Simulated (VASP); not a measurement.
MgS: single point with PBEsol

Crystal: MgS.

```xyz
2
Lattice="0.0000 2.6103 2.6103 2.6103 0.0000 2.6103 2.6103 2.6103 0.0000" Properties=species:S:1:pos:R:3 pbc="T T T"
Mg    0.0000    0.0000    0.0000
S     2.6103    2.6103    2.6103
```

| Quantity | Value |
| --- | --- |
| Program | VASP 6.6.1 |
| Task | single point |
| Functional | PBEsol |
| Potentials or basis | VASP PAW PBE potentials, release 64 (Mg, S) |
| Cutoff | 600 eV |
| k mesh | 12 × 12 × 12 |
| Occupations | gaussian, width 0.05 eV |
| Spin | no spin polarisation |
| Dipole correction | no |
| Further INCAR settings | ALGO = Normal; EDIFF = 1e-06; NBANDS = 11 |

* Pressure: -1.8 GPa
* Band gap on the k mesh: 2.68 eV (least direct gap 3.52 eV)

Levels at points of the mesh, in eV from the valence-band top:
```csv
k point,band 1,band 2,band 3,band 4,band 5,band 6,band 7,band 8
"(0.00, 0.00, 0.00)",-12.63,0.00,0.00,0.00,3.52,7.86,7.86,7.86
"(0.50, 0.00, 0.00)",-11.33,-4.84,-0.59,-0.59,4.39,6.81,6.81,9.96
"(0.50, 0.50, 0.00)",-10.96,-4.21,-1.69,-1.69,2.68,4.27,11.77,12.79
```

It took 38 s on 1 thread of Intel Xeon 8481C, with other jobs on the host, peak memory 0.19 GiB.

Caveat: the PAW data sets were made with another functional, which shifts forces and pressure a little. A k mesh can miss the band edges.
